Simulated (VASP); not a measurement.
Set up this calculation in VASP 6.6.1, as the native input.

```
Task                   : electric field gradients
Functional             : r2SCAN
Potentials or basis    : VASP PAW PBE potentials, release 64 (Fe, P, O)
Cutoff                 : 520 eV
k mesh                 : 2 × 3 × 4
Occupations            : fermi-dirac, width 0.02 eV
Spin                   : collinear spin, ferromagnetic start
Starting moments       : [5.0, 5.0, 5.0, 5.0, 0.0, 0.0, 0.0, 0.0, 0.0, 0.0, 0.0, 0.0, 0.0, 0.0, 0.0, 0.0, 0.0, 0.0, 0.0, 0.0, 0.0, 0.0, 0.0, 0.0] μB
Hubbard terms          : Fe d U = 2.0 eV
Dipole correction      : no
Further INCAR settings : LREAL = Auto; ALGO = Normal; EDIFF = 1e-08; NBANDS = 96
```

FePO4:

```
CELL_PARAMETERS angstrom
9.68000 0.00000 0.00000
0.00000 5.81900 0.00000
0.00000 0.00000 4.76000
ATOMIC_POSITIONS crystal
Fe 0.77420 0.75000 0.44083
Fe 0.22580 0.25000 0.55917
Fe 0.72580 0.25000 0.94083
Fe 0.27420 0.75000 0.05917
P 0.59060 0.75000 0.88921
P 0.40940 0.25000 0.11079
P 0.90940 0.25000 0.38921
P 0.09060 0.75000 0.61079
O 0.33473 0.45640 0.25943
O 0.66527 0.95640 0.74057
O 0.16527 0.54360 0.75943
O 0.83473 0.04360 0.24057
O 0.66527 0.54360 0.74057
O 0.33473 0.04360 0.25943
O 0.83473 0.45640 0.24057
O 0.16527 0.95640 0.75943
O 0.93641 0.75000 0.67270
O 0.06359 0.25000 0.32730
O 0.56359 0.25000 0.17270
O 0.43641 0.75000 0.82730
O 0.61490 0.75000 0.20475
O 0.38510 0.25000 0.79525
O 0.88510 0.25000 0.70475
O 0.11490 0.75000 0.29525
```

The input as run:

POSCAR

```
FePO4
1.0
    9.6800000000      0.0000000000      0.0000000000
    0.0000000000      5.8190000000      0.0000000000
    0.0000000000      0.0000000000      4.7600000000
Fe P O
4 4 16
Direct
    0.7741955444      0.7500000000      0.4408263958
    0.2258044556      0.2500000000      0.5591736042
    0.7258044556      0.2500000000      0.9408263958
    0.2741955444      0.7500000000      0.0591736042
    0.5905995439      0.7500000000      0.8892052464
    0.4094004561      0.2500000000      0.1107947536
    0.9094004561      0.2500000000      0.3892052464
    0.0905995439      0.7500000000      0.6107947536
    0.3347323654      0.4563962953      0.2594258539
    0.6652676346      0.9563962953      0.7405741461
    0.1652676346      0.5436037047      0.7594258539
    0.8347323654      0.0436037047      0.2405741461
    0.6652676346      0.5436037047      0.7405741461
    0.3347323654      0.0436037047      0.2594258539
    0.8347323654      0.4563962953      0.2405741461
    0.1652676346      0.9563962953      0.7594258539
    0.9364127206      0.7500000000      0.6726963050
    0.0635872794      0.2500000000      0.3273036950
    0.5635872794      0.2500000000      0.1726963050
    0.4364127206      0.7500000000      0.8273036950
    0.6148965685      0.7500000000      0.2047502658
    0.3851034315      0.2500000000      0.7952497342
    0.8851034315      0.2500000000      0.7047502658
    0.1148965685      0.7500000000      0.2952497342
```

INCAR.step1

```
PREC = Accurate
ENCUT = 520
ISMEAR = -1
SIGMA = 0.02
LREAL = Auto
LASPH = True
NELM = 150
ISPIN = 2
MAGMOM = 5 5 5 5 0 0 0 0 0 0 0 0 0 0 0 0 0 0 0 0 0 0 0 0
LMAXMIX = 4
LDAU = True
LDAUTYPE = 2
LDAUL = 2 -1 -1
LDAUU = 2 0 0
LDAUJ = 0 0 0
NBANDS = 96
GGA = PE
ALGO = Normal
EDIFF = 1E-4
LWAVE = True
LCHARG = False
KPAR = 4
```

INCAR.step2

```
PREC = Accurate
ENCUT = 520
EDIFF = 1E-8
ISMEAR = -1
SIGMA = 0.02
LREAL = Auto
LASPH = True
NELM = 150
ALGO = Normal
ISIF = 2
LWAVE = False
LCHARG = False
ISPIN = 2
MAGMOM = 5 5 5 5 0 0 0 0 0 0 0 0 0 0 0 0 0 0 0 0 0 0 0 0
LORBIT = 11
LMAXMIX = 4
LDAU = True
LDAUTYPE = 2
LDAUL = 2 -1 -1
LDAUU = 2 0 0
LDAUJ = 0 0 0
LDAUPRINT = 1
METAGGA = R2SCAN
LMIXTAU = True
LEFG = True
NBANDS = 96
ISTART = 1
KPAR = 4
```

KPOINTS

```
regular mesh
0
Gamma
  2 3 4
```

Potentials or basis: VASP PAW PBE potentials, release 64 (Fe, P, O).

The run is started by

```bash
$ cat potpaw_PBE.64/Fe/POTCAR potpaw_PBE.64/P/POTCAR potpaw_PBE.64/O/POTCAR > POTCAR
$ cp INCAR.step1 INCAR
$ mpirun -np 4 vasp_std > vasp.out
$ cp INCAR.step2 INCAR
$ mpirun -np 4 vasp_std > vasp.out
```

Results of the run:

The pressure is -1.2 GPa. The largest force is 0.523 eV/Å. The band gap on the k mesh is 2.11 eV (least direct gap 2.25 eV). The net moment is 20.00 μB per cell. The site moments are Fe +4.31; P +0.01; O +0.16, +0.12, +0.11 (each value once) μB. The largest electric field gradient by atom is Fe -93.9; P +22.7; O +78.6, +90.6, +90.3 (each value once) V/Å² and the valence electrons inside the program's atomic spheres are Fe 6.58; P 2.40; O 5.17, 5.20, 5.21 (each value once).

Caveat: without QUAD_EFG the Cq values of the log hold for a quadrupole moment of 1 mb, not for the nuclei; the PAW data sets were made with another functional, which shifts forces and pressure a little; the run started ferromagnetic, and an antiferromagnetic order may lie lower in energy.

It took 9.2 min on 4 MPI ranks on Intel(R) Xeon(R) 6975P-C (Granite Rapids), on a shared host, peak memory 0.77 GiB a rank.
